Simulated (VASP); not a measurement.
In2SiS: single point with PBE

Crystal: In2SiS.

```
In Si S
1.0
    -4.43118   -0.01253    0.00032
     0.00048    0.00295   -6.99448
    -0.02082   -7.23495    0.00324
In Si S
4 2 2
Direct
  0.00053 0.62711 0.84883
  0.50105 0.11826 0.67518
  0.00007 0.12687 0.15128
  0.49885 0.61801 0.32494
  0.99988 0.49661 0.18635
  0.99997 0.99669 0.81343
  0.50062 0.49818 0.66998
  0.49903 0.99826 0.33000
```

```yaml
Program: VASP 6.6.1
Task: single point
Functional: PBE
Potentials_or_basis: VASP PAW PBE potentials, release 64 (In_d, Si, S)
Cutoff: 520 eV
k_mesh: 6 × 4 × 4
Occupations: gaussian, width 0.2 eV
Spin: no spin polarisation
Dipole_correction: no
Further_INCAR_settings: ALGO = Normal; EDIFF = 1e-07; NBANDS = 46
```

```yaml
Pressure: 0.0 GPa
Largest_force: 0.036 eV/Å
Band_gap_on_the_k_mesh: 0.24 eV
```

Forces on the atoms (eV/Å):
```
In   0.004 -0.030 -0.008
In   0.004 -0.015  0.024
In   0.005  0.033 -0.012
In  -0.002  0.018  0.019
Si  -0.002  0.002 -0.009
Si   0.000 -0.006 -0.007
S   -0.008 -0.013 -0.005
S   -0.001  0.011  0.000
```

Stress tensor (GPa, compression positive):
```
-0.02 -0.15  0.00
-0.15  0.02  0.01
 0.00  0.01 -0.04
```

Levels at points of the mesh, in eV from the valence-band top:
```
           k point  band 32  band 33  band 34  band 35  band 36  band 37  band 38  band 39  band 40  band 41
(0.00, 0.00, 0.00)    -1.20    -0.43    -0.40    -0.19     0.00     0.24     0.64     1.77     2.32     3.16
(0.50, 0.00, 0.00)    -2.74    -2.74    -2.37    -1.20    -0.80     2.61     2.64     3.03     3.35     3.45
(0.00, 0.50, 0.00)    -2.19    -0.59    -0.59    -0.26    -0.26     1.02     1.03     2.06     2.07     2.99
(0.50, 0.50, 0.00)    -2.34    -2.32    -2.31    -0.74    -0.73     1.66     1.66     2.96     2.96     3.47
(0.00, 0.00, 0.50)    -2.69    -1.45    -0.49    -0.47    -0.08     1.40     1.44     2.30     2.39     3.50
(0.50, 0.00, 0.50)    -2.53    -1.80    -1.79    -1.05    -0.36     1.37     1.93     2.14     2.61     2.74
(0.00, 0.50, 0.50)    -2.67    -1.24    -1.23    -0.48    -0.48     1.72     1.72     2.21     2.22     3.22
(0.50, 0.50, 0.50)    -2.03    -1.58    -1.58    -0.61    -0.60     0.87     0.88     2.25     2.25     3.00
```

Wall time 11 min on 1 thread of Intel Xeon 8259CL (shared host), peak memory 0.58 GiB.

Caveat: semilocal functionals underestimate gaps, and a narrow one can read as zero; spin-orbit coupling is left out, which moves the levels of the heavy elements. A k mesh can miss the band edges.
